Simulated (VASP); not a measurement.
# FeS2 (Pnnm) in VASP: further runs, part 2 of 2

VASP 6.6.1. The steps go on from the part before.

## Step 3: Relaxation of shape and atoms at fixed volume, PBE+U, collinear spin, zero start (14.08 Å³/atom)

This run uses another cell than the first one, of 14.08 Å³/atom.

Contents of INCAR:

```
PREC = Accurate
ENCUT = 600
EDIFF = 1E-7
ISMEAR = 0
SIGMA = 0.05
LREAL = F
LASPH = T
NELM = 200
ALGO = Normal
ISIF = 4
LWAVE = F
LCHARG = F
ISPIN = 2
MAGMOM = 0 0 0 0 0 0
LORBIT = 11
LMAXMIX = 4
LDAU = T
LDAUTYPE = 2
LDAUL = 2 -1
LDAUU = 4 0
LDAUJ = 0 0
LDAUPRINT = 1
GGA = PE
IBRION = 2
NSW = 60
EDIFFG = -0.04
GGA_COMPAT = F
NELMIN = 4
```

Contents of KPOINTS:

```
regular mesh
0
Gamma
  4 4 6
```

Contents of POSCAR:

```
FeS2
1.0
    4.4718076654      0.0000000000      0.0000000000
    0.0000000000      5.4941598203      0.0000000000
    0.0000000000      0.0000000000      3.4374554162
Fe S
2 4
Direct
    0.0000000000      0.0000000000      0.0000000000
    0.5000000000      0.5000000000      0.5000000000
    0.1933132957      0.3821159654      0.0000000000
    0.3066867043      0.8821159654      0.5000000000
    0.8066867043      0.6178840346      0.0000000000
    0.6933132957      0.1178840346      0.5000000000
```

Potentials or basis: VASP PAW PBE potentials, release 64 (Fe, S).

The run is started by

```bash
> cat potpaw_PBE.64/Fe/POTCAR potpaw_PBE.64/S/POTCAR > POTCAR
> mpirun -np 1 vasp_std > vasp.out
```

OUTCAR:

```text
PREC = Accurate
   ENCUT = 600
   EDIFF = 1E-7
   ISMEAR = 0
   LREAL = F
   LASPH = T
   NELM = 200
   ISIF = 4
   ISPIN = 2
   LORBIT = 11
   GGA = PE
   IBRION = 2
   NSW = 60
   EDIFFG = -0.04
   NELMIN = 4

 ion  position               nearest neighbor table
   1  0.000  0.000  0.000-   3 2.27   5 2.27   4 2.29   6 2.29   4 2.29   6 2.29
   2  0.500  0.500  0.500-   4 2.27   6 2.27   5 2.29   3 2.29   3 2.29   5 2.29
   3  0.193  0.382  0.000-   5 2.16   1 2.27   2 2.29   2 2.29
   4  0.307  0.882  0.500-   6 2.16   2 2.27   1 2.29   1 2.29
   5  0.807  0.618  0.000-   3 2.16   1 2.27   2 2.29   2 2.29
   6  0.693  0.118  0.500-   4 2.16   2 2.27   1 2.29   1 2.29

  LATTYP: Found a simple orthorhombic cell.
 ALAT       =     3.4374554162
 B/A-ratio  =     1.3009063752
 C/A-ratio  =     1.5983217686

  Lattice vectors:

 A1 = (   0.0000000000,   0.0000000000,   3.4374554162)
 A2 = (   4.4718076654,   0.0000000000,   0.0000000000)
 A3 = (   0.0000000000,   5.4941598203,   0.0000000000)

Analysis of symmetry for initial positions (statically):
=====================================================================
 Subroutine PRICEL returns:
 Original cell was already a primitive cell.

 Routine SETGRP: Setting up the symmetry group for a
 simple orthorhombic supercell.

 Subroutine GETGRP returns: Found  8 space group operations
 (whereof  4 operations were pure point group operations)
 out of a pool of  8 trial point group operations.

The static configuration has the point symmetry C_2h.
 The point group associated with its full space group is D_2h.

Analysis of symmetry for dynamics (positions and initial velocities):
=====================================================================
 Subroutine PRICEL returns:
 Original cell was already a primitive cell.

 Routine SETGRP: Setting up the symmetry group for a
 simple orthorhombic supercell.

 Subroutine GETGRP returns: Found  8 space group operations
 (whereof  4 operations were pure point group operations)
 out of a pool of  8 trial point group operations.

The dynamic configuration has the point symmetry C_2h.
 The point group associated with its full space group is D_2h.

Analysis of structural, dynamic, and magnetic symmetry:
=====================================================================
 Subroutine PRICEL returns:
 Original cell was already a primitive cell.

 Routine SETGRP: Setting up the symmetry group for a
 simple orthorhombic supercell.

 Subroutine GETGRP returns: Found  8 space group operations
 (whereof  4 operations were pure point group operations)
 out of a pool of  8 trial point group operations.

The overall configuration has the point symmetry C_2h.
 The point group associated with its full space group is D_2h.

 Subroutine INISYM returns: Found  8 space group operations
[... 239 lines left out ...]

spin component  1

  0.6784  0.0000 -0.1704  0.0000 -0.1890
  0.0000  0.7745  0.0000 -0.1944  0.0000
 -0.1704  0.0000  0.7809  0.0000 -0.1608
  0.0000 -0.1944  0.0000  0.3922  0.0000
 -0.1890  0.0000 -0.1608  0.0000  0.6521

spin component  2

  0.6784  0.0000 -0.1704  0.0000 -0.1890
  0.0000  0.7745  0.0000 -0.1944  0.0000
 -0.1704  0.0000  0.7809  0.0000 -0.1608
  0.0000 -0.1944  0.0000  0.3922  0.0000
 -0.1890  0.0000 -0.1608  0.0000  0.6521

 occupancies and eigenvectors

  o =  0.3107  v =  0.0000  0.0000  0.0000  0.0000  0.0000  0.0000 -0.3866  0.0000 -0.9223  0.0000      0.0000  0.0000  0.0000  0.0000  0.0000  0.0000  0.0000  0.0000  0.0000  0.0000
  o =  0.3107  v =  0.0000  0.3866  0.0000  0.9223  0.0000  0.0000  0.0000  0.0000  0.0000  0.0000      0.0000  0.0000  0.0000  0.0000  0.0000  0.0000  0.0000  0.0000  0.0000  0.0000
  o =  0.3491  v = -0.6099  0.0000 -0.4765  0.0000 -0.6332  0.0000  0.0000  0.0000  0.0000  0.0000      0.0000  0.0000  0.0000  0.0000  0.0000  0.0000  0.0000  0.0000  0.0000  0.0000
  o =  0.3491  v =  0.0000  0.0000  0.0000  0.0000  0.0000  0.6099  0.0000  0.4765  0.0000  0.6332      0.0000  0.0000  0.0000  0.0000  0.0000  0.0000  0.0000  0.0000  0.0000  0.0000
  o =  0.8518  v =  0.6293  0.0000  0.1945 -0.0000 -0.7525  0.0000  0.0000  0.0000  0.0000  0.0000      0.0000  0.0000  0.0000  0.0000  0.0000  0.0000  0.0000  0.0000  0.0000  0.0000
  o =  0.8518  v =  0.0000  0.0000  0.0000  0.0000  0.0000  0.6293  0.0000  0.1945 -0.0000 -0.7525      0.0000  0.0000  0.0000  0.0000  0.0000  0.0000  0.0000  0.0000  0.0000  0.0000
  o =  0.8560  v = -0.0000  0.9223 -0.0000 -0.3866  0.0000  0.0000  0.0000  0.0000  0.0000  0.0000      0.0000  0.0000  0.0000  0.0000  0.0000  0.0000  0.0000  0.0000  0.0000  0.0000
  o =  0.8560  v =  0.0000  0.0000  0.0000  0.0000  0.0000  0.0000 -0.9223  0.0000  0.3866 -0.0000      0.0000  0.0000  0.0000  0.0000  0.0000  0.0000  0.0000  0.0000  0.0000  0.0000
  o =  0.9106  v =  0.0000  0.0000  0.0000  0.0000  0.0000 -0.4817  0.0000  0.8574 -0.0000 -0.1812      0.0000  0.0000  0.0000  0.0000  0.0000  0.0000  0.0000  0.0000  0.0000  0.0000
  o =  0.9106  v =  0.4817  0.0000 -0.8574 -0.0000  0.1812  0.0000  0.0000  0.0000  0.0000  0.0000      0.0000  0.0000  0.0000  0.0000  0.0000  0.0000  0.0000  0.0000  0.0000  0.0000

 number of electron      40.0000017 magnetization      -0.0000000

 Free energy of the ion-electron system (eV)
  ---------------------------------------------------
  ext. energy  EPLUGINS =         0.00000000
  ---------------------------------------------------
  free energy    TOTEN  =       -28.89365318 eV

  energy without entropy =      -28.89365318  energy(sigma->0) =      -28.89365318

 E-fermi :   7.1690     XC(G=0): -11.4818

 val. band max:        6.9030056848   @ k =   0.5000   0.0000   0.0000
 cond. band min:       8.6668358496   @ k =   0.0000   0.5000   0.0000
 fundamental gap:      1.7638301647
 Fermi energy:         7.1690363709

 spin component 1

 k-point     1 :       0.0000    0.0000    0.0000
  band No.  band energies     occupation
      1      -9.4237      1.00000
      2      -7.4870      1.00000
      3      -4.8579      1.00000
      4      -4.2160      1.00000
      5      -0.1264      1.00000
      6       1.3738      1.00000
[... 1289 lines left out ...]
     23       9.5621      0.00000
     24       9.5621      0.00000

 [... further k-points ...]

------------------------ aborting loop because EDIFF is reached ----------------------------------------

  FORCE on cell =-STRESS in cart. coord.  units (eV):
  Direction    XX          YY          ZZ          XY          YZ          ZX
  --------------------------------------------------------------------------------------
  -------------------------------------------------------------------------------------
  Total        0.5075813      0.5706930      0.3742736      0.0000000      0.0000000      0.0000000
  in kB        9.6292991     10.8265882      7.1003257      0.0000000      0.0000000      0.0000000
  external PRESSURE =       9.1854043 kB  Pullay stress =       0.0000000 kB

 VOLUME and BASIS-vectors are now :
 -----------------------------------------------------------------------------
  energy-cutoff  :      600.00
  volume of cell :       84.45
      direct lattice vectors                 reciprocal lattice vectors
     4.470494983  0.000000000  0.000000000     0.223688876 -0.000000000  0.000000000
     0.000000000  5.482347700  0.000000000    -0.000000000  0.182403608  0.000000000
     0.000000000  0.000000000  3.445873189     0.000000000  0.000000000  0.290202206

 POSITION                                       TOTAL-FORCE (eV/Angst)
 -----------------------------------------------------------------------------------
      0.00000      0.00000      0.00000         0.000000      0.000000      0.000000
      2.23525      2.74117      1.72294         0.000000      0.000000      0.000000
      0.85902      2.10060      0.00000         0.007009      0.031740      0.000000
      1.37622      4.84177      1.72294        -0.007009      0.031740      0.000000
      3.61147      3.38175      3.44587        -0.007009     -0.031740      0.000000
      3.09427      0.64058      1.72294         0.007009     -0.031740      0.000000
 -----------------------------------------------------------------------------------
    total drift:                                0.000000     -0.000000      0.000000

  FREE ENERGIE OF THE ION-ELECTRON SYSTEM (eV)
  ---------------------------------------------------
  free  energy   TOTEN  =       -28.8936531781 eV

  energy  without entropy=      -28.8936531781  energy(sigma->0) =      -28.89365318

 reached required accuracy - stopping structural energy minimisation

 total charge

# of ion       s       p       d       tot
------------------------------------------
    1        0.402   0.575   6.521   7.498
    2        0.402   0.575   6.521   7.498
    3        1.340   2.336   0.000   3.676
    4        1.340   2.336   0.000   3.676
    5        1.340   2.336   0.000   3.676
    6        1.340   2.336   0.000   3.676
--------------------------------------------------
tot          6.164  10.494  13.042  29.699

 magnetization (x)

# of ion       s       p       d       tot
------------------------------------------
    1        0.000   0.000  -0.000  -0.000
    2        0.000   0.000  -0.000  -0.000
    3       -0.000  -0.000   0.000  -0.000
    4       -0.000  -0.000   0.000  -0.000
    5       -0.000  -0.000   0.000  -0.000
    6       -0.000  -0.000   0.000  -0.000
--------------------------------------------------
tot          0.000   0.000  -0.000  -0.000
```

Wall time 5.4 min (1 thread of Oxide Virtual Turin-like, shared host); peak memory 0.29 GiB.

Results:

| Quantity | Value |
| --- | --- |
| Free energy | -28.8937 eV |
| Energy gained by relaxing | 0.5 meV/atom |
| Ionic steps | 2 |
| Pressure after relaxing | 0.9 GPa |
| Largest force after relaxing | 0.033 eV/Å |
| Band gap on the k mesh | 1.76 eV (least direct gap 2.24 eV) |
| Net moment | 0.00 μB per cell |
| Valence electrons inside the program's atomic spheres | Fe 7.50; S 3.68 |

Forces on the atoms (eV/Å):
```
Fe   0.000  0.000  0.000
Fe   0.000  0.000  0.000
S    0.007  0.032  0.000
S   -0.007  0.032  0.000
S   -0.007 -0.032  0.000
S    0.007 -0.032  0.000
```

The path:
```
step  energy change (eV)  largest force (eV/Å)  pressure (GPa)  volume (Å³)
   1              0.0000                0.1600            0.62        84.45
   2             -0.0032                0.0325            0.92        84.45
```

Final structure:
```xyz
6
Lattice="4.4705 0.0000 0.0000 0.0000 5.4823 0.0000 0.0000 0.0000 3.4459" Properties=species:S:1:pos:R:3 pbc="T T T"
Fe    0.0000    0.0000    0.0000
Fe    2.2352    2.7412    1.7229
S     0.8590    2.1006    0.0000
S     1.3762    4.8418    1.7229
S     3.6115    3.3817    3.4459
S     3.0943    0.6406    1.7229
```

Eigenvalues of the final occupation matrices:
```
    site  spin  trace               eigenvalues
site 1 d     1   3.28  0.31 0.35 0.85 0.86 0.91
site 1 d     2   3.28  0.31 0.35 0.85 0.86 0.91
site 2 d     1   3.28  0.31 0.35 0.85 0.86 0.91
site 2 d     2   3.28  0.31 0.35 0.85 0.86 0.91
```

Caveat: no moment was typed at the start, so none could form. A k mesh can miss the band edges.
